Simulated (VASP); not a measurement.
# Cr (C2/m) in VASP: relaxation of cell and atoms with PBE

Aim: the relaxation of cell and atoms of Cr with PBE.

Program: VASP 6.6.1. These are calculated values, not measurements. Logs are shortened: lines on timing, memory, paths and dates and some standing lists are left out, and cuts for length are marked.

**1. The cell of the first run**

It takes space group C2/m (No. 12, monoclinic). Conventional cell: a = 5.169 Å, b = 3.281 Å, c = 4.049 Å, α = 90.00°, β = 117.67°, γ = 90.00°. Within 1.5 Å of Cr (site symmetry m) lie 1 Cr at 1.10 Å.

**2. Relaxation of cell and atoms, PBE**

INCAR

```
PREC = Accurate
ENCUT = 600
EDIFF = 1E-7
ISMEAR = 0
SIGMA = 0.1
LREAL = False
LASPH = True
NELM = 80
ALGO = Normal
ISIF = 3
LWAVE = False
LCHARG = False
GGA = PE
IBRION = 2
NSW = 90
EDIFFG = -0.04
```

KPOINTS

```
regular mesh
0
Gamma
  6 6 6
```

POSCAR

```
Cr
1.0
    2.5846343699     -1.6403315296      0.0000000000
    2.5846343699      1.6403315296      0.0000000000
   -1.8799854490      0.0000000000      3.5858537005
Cr
2
Direct
    0.0640000000      0.0640000000      0.1530000000
    0.9360000000      0.9360000000      0.8470000000
```

Potentials or basis: VASP PAW PBE potentials, release 64 (Cr_pv).

Command:

```bash
$ cat potpaw_PBE.64/Cr_pv/POTCAR > POTCAR
$ mpirun -np 1 vasp_std > vasp.out
```

OUTCAR:

```text
PREC = Accurate
   ENCUT = 600
   EDIFF = 1E-7
   ISMEAR = 0
   LREAL = False
   LASPH = True
   NELM = 80
   ISIF = 3
   GGA = PE
   IBRION = 2
   NSW = 90
   EDIFFG = -0.04

 ion  position               nearest neighbor table
   1  0.064  0.064  0.153-   2 1.10   2 3.04   2 3.04   2 3.17
   2  0.936  0.936  0.847-   1 1.10   1 3.04   1 3.04   1 3.17

 -----------------------------------------------------------------------------
|                                                                             |
|           W    W    AA    RRRRR   N    N  II  N    N   GGGG   !!!           |
|           W    W   A  A   R    R  NN   N  II  NN   N  G    G  !!!           |
|           W    W  A    A  R    R  N N  N  II  N N  N  G       !!!           |
|           W WW W  AAAAAA  RRRRR   N  N N  II  N  N N  G  GGG   !            |
|           WW  WW  A    A  R   R   N   NN  II  N   NN  G    G                |
|           W    W  A    A  R    R  N    N  II  N    N   GGGG   !!!           |
|                                                                             |
|     The distance between some ions is very small. Please check the          |
|     nearest-neighbor list in the OUTCAR file.                               |
|     I HOPE YOU KNOW WHAT YOU ARE DOING!                                     |
|                                                                             |
 -----------------------------------------------------------------------------

  LATTYP: Found a base centered monoclinic cell.
 ALAT       =     5.1692687398
 B/A-ratio  =     0.6346474181
 C/A-ratio  =     0.7832421112
 COS(beta)  =    -0.4643327837

  Lattice vectors:

 A1 = (   2.5846343699,  -1.6403315296,   0.0000000000)
 A2 = (   2.5846343699,   1.6403315296,   0.0000000000)
 A3 = (  -1.8799854490,   0.0000000000,   3.5858537005)

Analysis of symmetry for initial positions (statically):
=====================================================================
 Subroutine PRICEL returns:
 Original cell was already a primitive cell.

 Routine SETGRP: Setting up the symmetry group for a
 base centered monoclinic supercell.

 Subroutine GETGRP returns: Found  4 space group operations
 (whereof  4 operations were pure point group operations)
 out of a pool of  4 trial point group operations.

The static configuration has the point symmetry C_2h.

Analysis of symmetry for dynamics (positions and initial velocities):
=====================================================================
 Subroutine PRICEL returns:
 Original cell was already a primitive cell.

 Routine SETGRP: Setting up the symmetry group for a
 base centered monoclinic supercell.

 Subroutine GETGRP returns: Found  4 space group operations
 (whereof  4 operations were pure point group operations)
 out of a pool of  4 trial point group operations.

The dynamic configuration has the point symmetry C_2h.

 Subroutine INISYM returns: Found  4 space group operations
 (whereof  4 operations are pure point group operations),
 and found     1 'primitive' translations

----------------------------------------------------------------------------------------

                                     Primitive cell

  volume of cell :      30.4056

  direct lattice vectors                    reciprocal lattice vectors
     2.584634370 -1.640331530  0.000000000     0.193450960 -0.304816429  0.101422149
     2.584634370  1.640331530  0.000000000     0.193450960  0.304816429  0.101422149
    -1.879985449  0.000000000  3.585853700     0.000000000  0.000000000  0.278873619

  length of vectors
     3.061212563  3.061212563  4.048788961     0.374997043  0.374997043  0.278873619

  position of ions in fractional coordinates (direct lattice)
     0.064000000  0.064000000  0.153000000
     0.936000000  0.936000000  0.847000000

  ion indices of the primitive-cell ions
   primitive index   ion index
                 1           1
                 2           2

----------------------------------------------------------------------------------------

 KPOINTS: regular mesh

Automatic generation of k-mesh.
 Grid dimensions read from file:
 generate k-points for:    6    6    6

 Generating k-lattice:

  Cartesian coordinates                     Fractional coordinates (reciprocal lattice)
     0.032241827 -0.050802738  0.016903692     0.166666667  0.000000000  0.000000000
     0.032241827  0.050802738  0.016903692     0.000000000  0.166666667  0.000000000
     0.000000000  0.000000000  0.046478937     0.000000000  0.000000000  0.166666667

  Length of vectors
     0.062499507  0.062499507  0.046478937

  Shift w.r.t. Gamma in fractional coordinates (k-lattice)
     0.000000000  0.000000000  0.000000000

 Subroutine IBZKPT returns following result:
 ===========================================

 Found     68 irreducible k-points:

 Following reciprocal coordinates:
            Coordinates               Weight
  0.000000  0.000000  0.000000      1.000000
  0.166667  0.000000  0.000000      4.000000
  0.333333  0.000000  0.000000      4.000000
  0.500000  0.000000  0.000000      2.000000
  0.166667  0.166667  0.000000      2.000000
  0.333333  0.166667  0.000000      4.000000
[... 16 lines left out ...]
 -0.333333  0.166667  0.166667      4.000000
 -0.166667  0.166667  0.166667      4.000000
 [... further k-points ...]
   k-points           NKPTS =     68   k-points in BZ     NKDIM =     68   number of bands    NBANDS=     16
   number of dos      NEDOS =    301   number of ions     NIONS =      2
   total plane-waves  NPLWV =  18432
   dimension x,y,z NGX =    24 NGY =   24 NGZ =   32
   dimension x,y,z NGXF=    48 NGYF=   48 NGZF=   64
   ions per type =               2
   NGX,Y,Z   is equivalent  to a cutoff of  13.03, 13.03, 13.14 a.u.
   NGXF,Y,Z  is equivalent  to a cutoff of  26.07, 26.07, 26.28 a.u.
 SYSTEM =  unknown system
   PREC   = accura    normal or accurate (medium, high low for compatibility)
   ISTART =      0    job   : 0-new  1-cont  2-samecut
   ICHARG =      2    charge: 1-file 2-atom 10-const
   ISPIN  =      1    spin polarized calculation?
   LNONCOLLINEAR =      F non collinear calculations
   LSORBIT =      F    spin-orbit coupling
   LASPH  =      T    aspherical Exc in radial PAW
   ENCUT  =  600.0 eV  44.10 Ry    6.64 a.u.   6.11  6.11  8.09*2*pi/ulx,y,z
   NELM   =     80;   NELMIN=  2; NELMDL= -5     # of ELM steps
   EDIFF  = 0.1E-06   stopping-criterion for ELM
   LREAL  =      F    real-space projection
   EDIFFG = -.4E-01   stopping-criterion for IOM
   NSW    =     90    number of steps for IOM
   IBRION =      2    ionic relax: 0-MD 1-quasi-New 2-CG
   NFREE  =      1    steps in history (QN), initial steepest desc. (CG)
   ISIF   =      3    stress and relaxation
   ISYM   =      2    0-nonsym 1-usesym 2-fastsym
   POTIM  = 0.5000    time-step for ionic-motion
   TEBEG  =    0.0;   TEEND  =   0.0 temperature during run
   PSTRESS=    0.0 pullay stress
   NELECT =      24.0000    total number of electrons
   NUPDOWN=      -1.0000    fix difference up-down
   EMIN   =  10.00;   EMAX   =-10.00  energy-range for DOS
   EFERMI =   0.00;   METHOD = LEGACY
   ISMEAR =     0;   SIGMA  =   0.10  broadening in eV -4-tet -1-fermi 0-gaus
   EFERMI_NEDOS =   21; number of points for ismear=-14 and -15
   IALGO  =     38    algorithm
   IMIX   =      4    mixing-type and parameters
     AMIX     =   0.40;   BMIX     =  1.00
     AMIX_MAG =   1.60;   BMIX_MAG =  1.00
  volume/ion in A,a.u.               =      15.20       102.59
  Fermi-wavevector in a.u.,A,eV,Ry     =   1.512960  2.859080 31.144392  2.289048
  Thomas-Fermi vector in A             =   2.622815
   LORBIT       =      0    0 simple, 1 ext, 2 COOP (PROOUT), +10 PAW based schemes
   GGA     = PE    functional components
   LHFCALC =     F    Hartree Fock is set to
   AEXX    =    0.0000 exact exchange contribution
   IVDW    =     0    specifies the selected vdW correction
   LEPSILON=     F    determine dielectric tensor
   LRPA    =     F    only Hartree local field effects (RPA)
 conjugate gradient relaxation of ions
 non-spin polarized calculation
 Gauss-broadening in eV      SIGMA  =   0.10
  energy-cutoff  :      600.00
  volume of cell :       30.41
 maximum number of plane-waves:      1044
   NGX = 13   NGY = 13   NGZ = 17

--------------------------------------- Ionic step        1  -------------------------------------------

 number of electron      24.0000002 magnetization

 Free energy of the ion-electron system (eV)
  ---------------------------------------------------
  ext. energy  EPLUGINS =         0.00000000
  ---------------------------------------------------
  free energy    TOTEN  =        11.65775655 eV

  energy without entropy =       11.67076450  energy(sigma->0) =       11.66426052

------------------------ aborting loop because EDIFF is reached ----------------------------------------

  FORCE on cell =-STRESS in cart. coord.  units (eV):
  Direction    XX          YY          ZZ          XY          YZ          ZX
  --------------------------------------------------------------------------------------
  -------------------------------------------------------------------------------------
  Total        1.6709752      0.2722396    208.8694362      0.0000000      0.0000000     16.4570952
  in kB       88.0495772     14.3452627  11006.0673617      0.0000000      0.0000000    867.1823991
  external PRESSURE =    3702.8207339 kB  Pullay stress =       0.0000000 kB
[... 1472 lines left out ...]
      2     -33.1345      2.00000
      3     -33.0319      2.00000
      4     -32.9533      2.00000
      5     -32.9182      2.00000
      6     -32.4352      2.00000
[... 8 lines left out ...]
     15      11.4083      0.00000
     16      11.5457      0.00000

 [... further k-points ...]

[... ionic steps 4 to 55 ...]

--------------------------------------- Ionic step       56  -------------------------------------------

 number of electron      23.9999992 magnetization

------------------------ aborting loop because EDIFF is reached ----------------------------------------

  FORCE on cell =-STRESS in cart. coord.  units (eV):
  Direction    XX          YY          ZZ          XY          YZ          ZX
  --------------------------------------------------------------------------------------
  -------------------------------------------------------------------------------------
  Total        0.1359875      0.0721529      0.1348632      0.0000000      0.0000000     -0.0029540
  in kB        9.2704482      4.9187584      9.1938003      0.0000000      0.0000000     -0.2013793
  external PRESSURE =       7.7943356 kB  Pullay stress =       0.0000000 kB
[... 57 lines left out ...]
  energy  without entropy=      -18.4985665734  energy(sigma->0) =      -18.50728185

--------------------------------------- Ionic step       58  -------------------------------------------

 number of electron      23.9999989 magnetization

 Free energy of the ion-electron system (eV)
  ---------------------------------------------------
  ext. energy  EPLUGINS =         0.00000000
  ---------------------------------------------------
  free energy    TOTEN  =       -18.51656416 eV

  energy without entropy =      -18.49956687  energy(sigma->0) =      -18.50806552

 E-fermi :  10.8142     XC(G=0): -13.5316

 val. band max:       10.7710937646   @ k =   0.0000   0.0000   0.1667
 cond. band min:      10.8225320902   @ k =   0.1667   0.0000   0.0000
 fundamental gap:      0.0514383256
 Fermi energy:        10.8142199265

 k-point     1 :       0.0000    0.0000    0.0000
  band No.  band energies     occupation
      1     -32.9005      2.00000
      2     -32.2598      2.00000
      3     -32.0745      2.00000
      4     -31.8759      2.00000
      5     -31.8461      2.00000
      6     -31.8353      2.00000
[... 476 lines left out ...]
  FREE ENERGIE OF THE ION-ELECTRON SYSTEM (eV)
  ---------------------------------------------------
  free  energy   TOTEN  =       -18.5165641581 eV

  energy  without entropy=      -18.4995668742  energy(sigma->0) =      -18.50806552

 reached required accuracy - stopping structural energy minimisation
```

Wall time 23 min (1 thread of Intel Xeon Platinum 8259CL at 2.50GHz (Skylake/Cascade Lake), shared host); peak memory 0.2 GiB.

What came out:

```yaml
Free_energy: -18.5166 eV
Relaxed_volume: 11.78 Å³/atom
Relaxed_cell: a = 2.726 Å, b = 2.726 Å, c = 4.734 Å, α = 117.37°, β = 117.37°, γ = 51.14°
Space_group_after_relaxing_to_0.05_Å: C2/m (No. 12)
Energy_gained_by_relaxing: 15087.2 meV/atom
Ionic_steps: 58
Pressure_after_relaxing: 0.0 GPa
Largest_force_after_relaxing: 0.022 eV/Å
Band_gap_on_the_k_mesh: zero (band 12 reaches 11.54 eV, above the bottom of band 13 at 10.51 eV)
```

Forces on the atoms (eV/Å):
```
Cr  -0.021  0.000 -0.008
Cr   0.021  0.000  0.008
```

Stress tensor (GPa, compression positive):
```
 0.18  0.00  0.18
 0.00 -0.43  0.00
 0.18  0.00  0.33
```

The path:
| step | energy change (eV) | largest force (eV/Å) | pressure (GPa) | volume (Å³) |
| --- | --- | --- | --- | --- |
| 1 | 0.0000 | 191.2065 | 370.28 | 30.41 |
| 3 | 78.1993 | 329.2848 | 16.47 | 86.40 |
| 5 | -22.6867 | 0.6889 | -41.24 | 55.65 |
| 7 | -26.7719 | 6.0205 | 7.64 | 39.42 |
| 9 | -27.6702 | 0.8762 | -21.15 | 42.15 |
| 11 | -27.7445 | 0.5368 | -16.15 | 41.41 |
| 13 | -28.4214 | 3.2568 | 5.23 | 32.60 |
| 15 | -28.7289 | 0.9185 | 3.36 | 29.66 |
| 17 | -28.8940 | 0.3027 | -11.62 | 30.71 |
| 19 | -29.0483 | 0.5474 | -6.80 | 28.89 |
| 21 | -29.0598 | 0.8622 | -3.97 | 28.24 |
| 23 | -29.2009 | 1.2445 | 5.00 | 25.59 |
| 25 | -29.2227 | 1.6700 | 12.83 | 24.29 |
| 27 | -29.2431 | 1.9237 | 20.37 | 23.20 |
| 29 | -29.3216 | 1.5498 | 26.44 | 22.27 |
| 31 | -29.5055 | 1.3083 | 14.31 | 23.06 |
| 33 | -29.6517 | 0.7828 | -18.82 | 26.81 |
| 35 | -29.7653 | 0.9612 | -10.40 | 25.38 |
| 37 | -29.7658 | 1.6263 | 0.82 | 24.48 |
| 39 | -29.9406 | 0.7486 | -2.62 | 24.32 |
| 41 | -29.9862 | 0.5938 | 2.96 | 23.56 |
| 43 | -30.0523 | 0.7858 | -0.41 | 23.71 |
| 45 | -30.0710 | 0.9459 | -2.53 | 24.12 |
| 47 | -30.1309 | 0.3761 | 0.07 | 23.62 |
| 49 | -30.1648 | 0.2476 | -0.02 | 23.59 |
| 51 | -30.1704 | 0.1673 | -0.08 | 23.59 |
| 53 | -30.1721 | 0.0822 | -0.12 | 23.59 |
| 55 | -30.1732 | 0.0771 | 0.30 | 23.55 |
| 57 | -30.1738 | 0.0565 | 0.58 | 23.52 |
| 58 | -30.1743 | 0.0220 | 0.03 | 23.57 |

Final structure:
```
Cr
1.0
     2.45327   -1.17658   -0.16958
     2.45327    1.17658   -0.16958
    -2.12607    0.00000    4.22920
Cr
2
Direct
  0.00095 0.00095 0.24993
  0.99905 0.99905 0.75007
```

Caveat: the k points lie up to 0.51 Å⁻¹ apart in the final cell; the volume moved by over 15 % at a fixed basis, so the end points are rough; the run has no spin polarisation.
